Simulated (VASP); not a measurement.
Crystal: TiO.

```
Ti O
1.0
     0.00000    2.46929    2.46929
     2.46929    0.00000    2.46929
     2.46929    2.46929    0.00000
Ti O
1 1
Direct
  0.00000 0.00000 0.00000
  0.25000 0.25000 0.25000
```

Base run:

| Item | Value |
| --- | --- |
| Program | VASP 6.6.1 |
| Functional | LDA |
| Potentials or basis | VASP PAW LDA potentials, release 64 (Ti_sv, O) |
| Cutoff | 600 eV |
| k mesh | 9 × 9 × 9 |
| Occupations | fermi-dirac, width 0.05 eV |
| Spin | no spin polarisation |
| Hubbard terms | Ti d U = 3.0 eV |

Its results: band gap on the k mesh zero (bands 9 and 10 overlap by 0.25 eV); pressure -26.1 GPa.

**Question.** The run is repeated on the same cell with these changes: hubbard terms from Ti d U = 3.0 eV to Ti d U = 2.0 eV. What comes out?

**Answer.** Band gap on the k mesh zero (bands 9 and 10 overlap by 0.33 eV); pressure -27.4 GPa.

Caveats: the cell stands under tension; U without spin polarisation on a metal has little footing.

Cost: of two timed runs behind this (LDA+U single point; inputs of 2 atoms), the shorter took 13 s of wall time and the longer 19 s, on one MPI rank of Intel Xeon 8481C. Launch command: `mpirun -np 1 vasp_std > vasp.out`. The hosts were shared with other jobs.
